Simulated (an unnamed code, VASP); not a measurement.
## Cr in VASP and in the unnamed code

The input INCAR:

```
PREC = Accurate
ENCUT = 500
EDIFF = 1E-6
ISMEAR = -1
SIGMA = 0.1
LREAL = F
LASPH = T
NELM = 120
ALGO = Normal
ISIF = 2
LWAVE = F
LCHARG = F
GGA = PS
NBANDS = 19
GGA_COMPAT = F
```

The input KPOINTS:

```
Automatic mesh
0
Gamma
  12 12 12
```

POSCAR

```
Cr
1.0
    0.0000000000      2.4020058924      2.4020058924
    2.4020058924      0.0000000000      2.4020058924
    2.4020058924      2.4020058924      0.0000000000
Cr
2
Direct
    0.1250000000      0.1250000000      0.1250000000
    0.8750000000      0.8750000000      0.8750000000
```

Input for the unnamed code:

```yaml
crystal:
  lattice:
    - [0.0, 2.4020058924, 2.4020058924]
    - [2.4020058924, 0.0, 2.4020058924]
    - [2.4020058924, 2.4020058924, 0.0]
  atoms:
    - { symbol: Cr, position: [0.125, 0.125, 0.125] }
    - { symbol: Cr, position: [0.875, 0.875, 0.875] }
hamiltonian:
  xc: pbesol
  pseudopotentials:
    kind: paw
    paw:
      Cr: "pseudopotentials/Cr.paw"
basis:
  ecutwfc: 420
  fft_grid_basis: typed
kpoints:
  mp_grid: { grid: [12, 12, 12], shift: [0, 0, 0] }
magnetization:
  spin_polarized: false
scf:
  occupations: { method: fermi_dirac, width: 0.1 }
  lower_state_search: "off"
output:
  stress: true
```

Alike in both runs: task single point; functional PBEsol; k mesh 12 × 12 × 12; occupations fermi-dirac, width 0.1 eV; no spin polarisation.

```csv
,VASP,unnamed code
version,VASP 6.6.1,unnamed code
potentials or method,"VASP PAW PBE potentials, release 64 (Cr_pv)","plane waves (420 eV) with PAW, scalar-relativistic"
plane-wave cutoff (eV),500,420
valence electrons in the cell,24,28
```

```tsv
	VASP	unnamed code	unnamed code less VASP
pressure (GPa)	19.8	18.5	-1.25
```

VASP's potentials were made for PBE, not for PBEsol, and the unnamed code warns of the same on its side. With one functional, cell and mesh, what is left measures potentials, basis and numerics. VASP's potentials hold 24 valence electrons a cell and the unnamed code's 28, so a difference there can come from the potentials and not from the codes.

How long it took:

|  | VASP | unnamed code |
| --- | --- | --- |
| wall time | not given | 0.54 s |
| run on | 1 core | 2 threads |
| processor | Intel Xeon 8259CL | AMD EPYC 9R45 (Zen 5) |
| launch command | `mpirun -np 1 vasp_std > vasp.out` | not recorded |

Each run was timed once on a host shared with other jobs, which can slow it. A time includes anything else that the run computed. The unnamed code was a development build. These times show the scale of the cost.
